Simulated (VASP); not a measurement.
# BaTiO3 (P4mm) in VASP: a series of runs

BaTiO3 is run at these levels: PBE; tasks: relaxation of shape and atoms at fixed volume.

Program: VASP 6.6.1. These are calculated values, not measurements. Logs are shortened: lines on timing, memory, paths and dates and some standing lists are left out, and cuts for length are marked.

**1. The cell of the first run**

It takes space group P4mm (No. 99, tetragonal). Conventional cell: a = 3.958 Å, b = 3.958 Å, c = 4.174 Å, α = 90.00°, β = 90.00°, γ = 90.00°. Within 3.7 Å of Ba (site symmetry 4mm) lie 12 O at 2.78 to 2.97 Å and 8 Ti at 3.45 to 3.53 Å. Within 2.4 Å of Ti (site symmetry 4mm) lie 6 O at 1.80 to 2.37 Å. O (site symmetry 4mm) has 2 Ti at 1.80 to 2.37 Å within 2.4 Å. O (site symmetry 2mm) has 2 Ti at 1.99 Å within 2.6 Å.

**2. Relaxation of shape and atoms at fixed volume, PBE (13.08 Å³/atom)**

Contents of INCAR:

```
PREC = Accurate
ENCUT = 600
EDIFF = 1E-7
ISMEAR = 0
SIGMA = 0.05
LREAL = False
LASPH = True
NELM = 80
ALGO = Normal
ISIF = 4
LWAVE = False
LCHARG = False
GGA = PE
IBRION = 2
NSW = 60
EDIFFG = -0.01
```

Contents of KPOINTS:

```
regular mesh
0
Gamma
  6 6 6
```

Contents of POSCAR:

```
BaTiO3
1.0
    3.9584677695      0.0000000000      0.0000000000
    0.0000000000      3.9584677695      0.0000000000
    0.0000000000      0.0000000000      4.1740130449
Ba Ti O
1 1 3
Direct
    0.0000000000      0.0000000000     -0.0107368002
    0.5000000000      0.5000000000      0.4720555292
    0.5000000000      0.5000000000      0.0408967271
    0.5000000000      0.0000000000      0.5203922720
    0.0000000000      0.5000000000      0.5203922720
```

Potentials or basis: VASP PAW PBE potentials, release 64 (Ba_sv, Ti_sv, O).

Launch:

```sh
> cat potpaw_PBE.64/Ba_sv/POTCAR potpaw_PBE.64/Ti_sv/POTCAR potpaw_PBE.64/O/POTCAR > POTCAR
> mpirun -np 1 vasp_std > vasp.out
```

OUTCAR:

```text
PREC = Accurate
   ENCUT = 600
   EDIFF = 1E-7
   ISMEAR = 0
   LREAL = False
   LASPH = True
   NELM = 80
   ISIF = 4
   GGA = PE
   IBRION = 2
   NSW = 60
   EDIFFG = -0.01

 ion  position               nearest neighbor table
   1  0.000  0.000  0.989-   4 2.78   5 2.78   5 2.78   4 2.78   3 2.81   3 2.81   3 2.81   3 2.81
                             4 2.97   5 2.97   5 2.97   4 2.97   2 3.45   2 3.45   2 3.45   2 3.45
   2  0.500  0.500  0.472-   3 1.80   4 1.99   5 1.99   4 1.99   5 1.99   3 2.37   1 3.45   1 3.45
                             1 3.45   1 3.45   1 3.53   1 3.53   1 3.53   1 3.53
   3  0.500  0.500  0.041-   2 1.80   2 2.37   1 2.81   1 2.81   1 2.81   1 2.81
   4  0.500  0.000  0.520-   2 1.99   2 1.99   1 2.78   1 2.78   1 2.97   1 2.97
   5  0.000  0.500  0.520-   2 1.99   2 1.99   1 2.78   1 2.78   1 2.97   1 2.97

  LATTYP: Found a simple tetragonal cell.
 ALAT       =     3.9584677695
 C/A-ratio  =     1.0544516939

  Lattice vectors:

 A1 = (   3.9584677695,   0.0000000000,   0.0000000000)
 A2 = (   0.0000000000,   3.9584677695,   0.0000000000)
 A3 = (   0.0000000000,   0.0000000000,   4.1740130449)

Analysis of symmetry for initial positions (statically):
=====================================================================
 Subroutine PRICEL returns:
 Original cell was already a primitive cell.

 Routine SETGRP: Setting up the symmetry group for a
 simple tetragonal supercell.

 Subroutine GETGRP returns: Found  8 space group operations
 (whereof  8 operations were pure point group operations)
 out of a pool of 16 trial point group operations.

The static configuration has the point symmetry C_4v.

Analysis of symmetry for dynamics (positions and initial velocities):
=====================================================================
 Subroutine PRICEL returns:
 Original cell was already a primitive cell.

 Routine SETGRP: Setting up the symmetry group for a
 simple tetragonal supercell.

 Subroutine GETGRP returns: Found  8 space group operations
 (whereof  8 operations were pure point group operations)
 out of a pool of 16 trial point group operations.

The dynamic configuration has the point symmetry C_4v.

 Subroutine INISYM returns: Found  8 space group operations
 (whereof  8 operations are pure point group operations),
 and found     1 'primitive' translations

----------------------------------------------------------------------------------------

                                     Primitive cell

  volume of cell :      65.4046

  direct lattice vectors                    reciprocal lattice vectors
     3.958467769  0.000000000  0.000000000     0.252622999  0.000000000  0.000000000
     0.000000000  3.958467769  0.000000000     0.000000000  0.252622999  0.000000000
     0.000000000  0.000000000  4.174013045     0.000000000  0.000000000  0.239577593

  length of vectors
     3.958467769  3.958467769  4.174013045     0.252622999  0.252622999  0.239577593

  position of ions in fractional coordinates (direct lattice)
     0.000000000  0.000000000  0.989263200
     0.500000000  0.500000000  0.472055529
     0.500000000  0.500000000  0.040896727
     0.500000000  0.000000000  0.520392272
     0.000000000  0.500000000  0.520392272

  ion indices of the primitive-cell ions
   primitive index   ion index
                 1           1
                 2           2
                 3           3
                 4           4
                 5           5

----------------------------------------------------------------------------------------

 KPOINTS: regular mesh

Automatic generation of k-mesh.
 Grid dimensions read from file:
 generate k-points for:    6    6    6

 Generating k-lattice:

  Cartesian coordinates                     Fractional coordinates (reciprocal lattice)
     0.042103833  0.000000000  0.000000000     0.166666667  0.000000000  0.000000000
     0.000000000  0.042103833  0.000000000     0.000000000  0.166666667  0.000000000
     0.000000000  0.000000000  0.039929599     0.000000000  0.000000000  0.166666667

  Length of vectors
     0.042103833  0.042103833  0.039929599

  Shift w.r.t. Gamma in fractional coordinates (k-lattice)
     0.000000000  0.000000000  0.000000000

 Subroutine IBZKPT returns following result:
 ===========================================

 Found     40 irreducible k-points:

 Following reciprocal coordinates:
            Coordinates               Weight
  0.000000  0.000000  0.000000      1.000000
  0.166667  0.000000  0.000000      4.000000
  0.333333  0.000000  0.000000      4.000000
  0.500000  0.000000  0.000000      2.000000
  0.166667  0.166667  0.000000      4.000000
  0.333333  0.166667  0.000000      8.000000
[... 16 lines left out ...]
  0.333333  0.000000  0.333333      8.000000
  0.500000  0.000000  0.333333      4.000000
 [... further k-points ...]
   k-points           NKPTS =     40   k-points in BZ     NKDIM =     40   number of bands    NBANDS=     24
   number of dos      NEDOS =    301   number of ions     NIONS =      5
   total plane-waves  NPLWV =  36864
   dimension x,y,z NGX =    32 NGY =   32 NGZ =   36
   dimension x,y,z NGXF=    64 NGYF=   64 NGZF=   72
   ions per type =               1   1   3
   NGX,Y,Z   is equivalent  to a cutoff of  13.44, 13.44, 14.34 a.u.
   NGXF,Y,Z  is equivalent  to a cutoff of  26.88, 26.88, 28.68 a.u.
 SYSTEM =  unknown system
   PREC   = accura    normal or accurate (medium, high low for compatibility)
   ISTART =      0    job   : 0-new  1-cont  2-samecut
   ICHARG =      2    charge: 1-file 2-atom 10-const
   ISPIN  =      1    spin polarized calculation?
   LNONCOLLINEAR =      F non collinear calculations
   LSORBIT =      F    spin-orbit coupling
   LASPH  =      T    aspherical Exc in radial PAW
   ENCUT  =  600.0 eV  44.10 Ry    6.64 a.u.   7.91  7.91  8.34*2*pi/ulx,y,z
   NELM   =     80;   NELMIN=  2; NELMDL= -5     # of ELM steps
   EDIFF  = 0.1E-06   stopping-criterion for ELM
   LREAL  =      F    real-space projection
   EDIFFG = -.1E-01   stopping-criterion for IOM
   NSW    =     60    number of steps for IOM
   IBRION =      2    ionic relax: 0-MD 1-quasi-New 2-CG
   NFREE  =      1    steps in history (QN), initial steepest desc. (CG)
   ISIF   =      4    stress and relaxation
   ISYM   =      2    0-nonsym 1-usesym 2-fastsym
   POTIM  = 0.5000    time-step for ionic-motion
   TEBEG  =    0.0;   TEEND  =   0.0 temperature during run
   PSTRESS=    0.0 pullay stress
   NELECT =      40.0000    total number of electrons
   NUPDOWN=      -1.0000    fix difference up-down
   EMIN   =  10.00;   EMAX   =-10.00  energy-range for DOS
   EFERMI =   0.00;   METHOD = LEGACY
   ISMEAR =     0;   SIGMA  =   0.05  broadening in eV -4-tet -1-fermi 0-gaus
   EFERMI_NEDOS =   21; number of points for ismear=-14 and -15
   IALGO  =     38    algorithm
   IMIX   =      4    mixing-type and parameters
     AMIX     =   0.40;   BMIX     =  1.00
     AMIX_MAG =   1.60;   BMIX_MAG =  1.00
  volume/ion in A,a.u.               =      13.08        88.27
  Fermi-wavevector in a.u.,A,eV,Ry     =   1.389608  2.625977 26.272973  1.931009
  Thomas-Fermi vector in A             =   2.513622
   LORBIT       =      0    0 simple, 1 ext, 2 COOP (PROOUT), +10 PAW based schemes
   GGA     = PE    functional components
   LHFCALC =     F    Hartree Fock is set to
   AEXX    =    0.0000 exact exchange contribution
   IVDW    =     0    specifies the selected vdW correction
   LEPSILON=     F    determine dielectric tensor
   LRPA    =     F    only Hartree local field effects (RPA)
 conjugate gradient relaxation of ions
 non-spin polarized calculation
 Gauss-broadening in eV      SIGMA  =   0.05
  energy-cutoff  :      600.00
  volume of cell :       65.40
 maximum number of plane-waves:      2210
 NGX is ok and might be reduce to    32

--------------------------------------- Ionic step        1  -------------------------------------------

 number of electron      39.9999982 magnetization

 Free energy of the ion-electron system (eV)
  ---------------------------------------------------
  ext. energy  EPLUGINS =         0.00000000
  ---------------------------------------------------
  free energy    TOTEN  =       -40.01886941 eV

  energy without entropy =      -40.01886941  energy(sigma->0) =      -40.01886941

------------------------ aborting loop because EDIFF is reached ----------------------------------------

  FORCE on cell =-STRESS in cart. coord.  units (eV):
  Direction    XX          YY          ZZ          XY          YZ          ZX
  --------------------------------------------------------------------------------------
  -------------------------------------------------------------------------------------
  Total        1.9721937      1.9721937      1.9468793      0.0000000      0.0000000      0.0000000
  in kB       48.3116790     48.3116790     47.6915656      0.0000000      0.0000000      0.0000000
  external PRESSURE =      48.1049745 kB  Pullay stress =       0.0000000 kB
[... 98 lines left out ...]
  FREE ENERGIE OF THE ION-ELECTRON SYSTEM (eV)
  ---------------------------------------------------
  free  energy   TOTEN  =       -40.0232433343 eV

  energy  without entropy=      -40.0232433343  energy(sigma->0) =      -40.02324333

[... ionic steps 4 to 7 ...]

--------------------------------------- Ionic step        8  -------------------------------------------

 number of electron      39.9999991 magnetization

------------------------ aborting loop because EDIFF is reached ----------------------------------------
[... 73 lines left out ...]
--------------------------------------- Ionic step       10  -------------------------------------------

 number of electron      39.9999991 magnetization

 Free energy of the ion-electron system (eV)
  ---------------------------------------------------
  ext. energy  EPLUGINS =         0.00000000
  ---------------------------------------------------
  free energy    TOTEN  =       -40.02993885 eV

  energy without entropy =      -40.02993885  energy(sigma->0) =      -40.02993885

 E-fermi :   4.0942     XC(G=0): -11.1390

 val. band max:        3.8206529341   @ k =   0.5000   0.5000   0.5000
 cond. band min:       5.6054346866   @ k =   0.0000   0.0000   0.0000
 fundamental gap:      1.7847817525
 Fermi energy:         4.0942416723

 k-point     1 :       0.0000    0.0000    0.0000
  band No.  band energies     occupation
      1     -52.7960      2.00000
      2     -29.0947      2.00000
      3     -29.0014      2.00000
      4     -29.0014      2.00000
      5     -21.2194      2.00000
      6     -13.1654      2.00000
[... 637 lines left out ...]
     23       7.5173      0.00000
     24       8.5867      0.00000

 [... further k-points ...]

------------------------ aborting loop because EDIFF is reached ----------------------------------------

  FORCE on cell =-STRESS in cart. coord.  units (eV):
  Direction    XX          YY          ZZ          XY          YZ          ZX
  --------------------------------------------------------------------------------------
  -------------------------------------------------------------------------------------
  Total        1.2036219      1.2036219      1.2479707      0.0000000      0.0000000      0.0000000
  in kB       29.4844237     29.4844237     30.5708091      0.0000000      0.0000000      0.0000000
  external PRESSURE =      29.8465522 kB  Pullay stress =       0.0000000 kB
[... 20 lines left out ...]
  FREE ENERGIE OF THE ION-ELECTRON SYSTEM (eV)
  ---------------------------------------------------
  free  energy   TOTEN  =       -40.0299388510 eV

  energy  without entropy=      -40.0299388510  energy(sigma->0) =      -40.02993885

 reached required accuracy - stopping structural energy minimisation
```

Wall time 6.9 min (1 thread of Intel Xeon Platinum 8259CL at 2.50GHz (Skylake/Cascade Lake), shared host); peak memory 0.25 GiB.

Results:

* Free energy: -40.0299 eV
* Energy gained by relaxing: 2.2 meV/atom
* Ionic steps: 10
* Pressure after relaxing: 3.0 GPa
* Largest force after relaxing: 0.007 eV/Å
* Band gap on the k mesh: 1.78 eV (least direct gap 2.26 eV)

Forces in eV/Å, atoms in the order of the input:
```
Ba   0.000  0.000  0.007
Ti   0.000  0.000 -0.004
O    0.000  0.000 -0.005
O    0.000  0.000  0.001
O    0.000  0.000  0.001
```

The path:
```
step  energy change (eV)  largest force (eV/Å)  pressure (GPa)  volume (Å³)
   1              0.0000                0.3515            4.81        65.40
   2             -0.0043                0.1057            3.92        65.40
   3             -0.0044                0.1026            4.02        65.40
   4             -0.0077                0.0832            3.70        65.40
   5             -0.0104                0.0506            3.20        65.40
   6             -0.0105                0.0528            3.11        65.40
   7             -0.0110                0.0263            2.98        65.40
   8             -0.0110                0.0305            2.93        65.40
   9             -0.0111                0.0164            3.00        65.40
  10             -0.0111                0.0069            2.98        65.40
```

Final structure:
```
Ba Ti O
1.0
     3.98773    0.00000    0.00000
     0.00000    3.98773    0.00000
     0.00000    0.00000    4.11298
Ba Ti O
1 1 3
Cartesian
  0.0000 0.0000 4.0988
  1.9939 1.9939 1.9694
  1.9939 1.9939 0.1337
  1.9939 0.0000 2.1287
  0.0000 1.9939 2.1287
```

Levels at points of the mesh, in eV from the valence-band top:
| k point | band 17 | band 18 | band 19 | band 20 | band 21 | band 22 | band 23 | band 24 |
| --- | --- | --- | --- | --- | --- | --- | --- | --- |
| (0.00, 0.00, 0.00) | -1.25 | -0.66 | -0.48 | -0.48 | 1.78 | 2.25 | 2.25 | 4.01 |
| (0.50, 0.00, 0.00) | -1.92 | -1.71 | -1.32 | -1.12 | 2.35 | 3.47 | 3.55 | 4.07 |
| (0.50, 0.50, 0.00) | -1.92 | -1.10 | -1.10 | -0.07 | 3.57 | 3.57 | 3.93 | 4.38 |
| (0.00, 0.00, 0.50) | -2.02 | -1.99 | -0.73 | -0.73 | 1.92 | 3.48 | 3.48 | 4.00 |
| (0.50, 0.00, 0.50) | -1.80 | -1.06 | -1.01 | -0.38 | 3.49 | 3.50 | 3.81 | 4.81 |
| (0.50, 0.50, 0.50) | -2.56 | -0.30 | -0.30 | 0.00 | 4.06 | 4.06 | 4.13 | 6.22 |

Caveat: spin-orbit coupling is left out, which moves the levels of the heavy elements.

(Continued in part 2 of 2.)
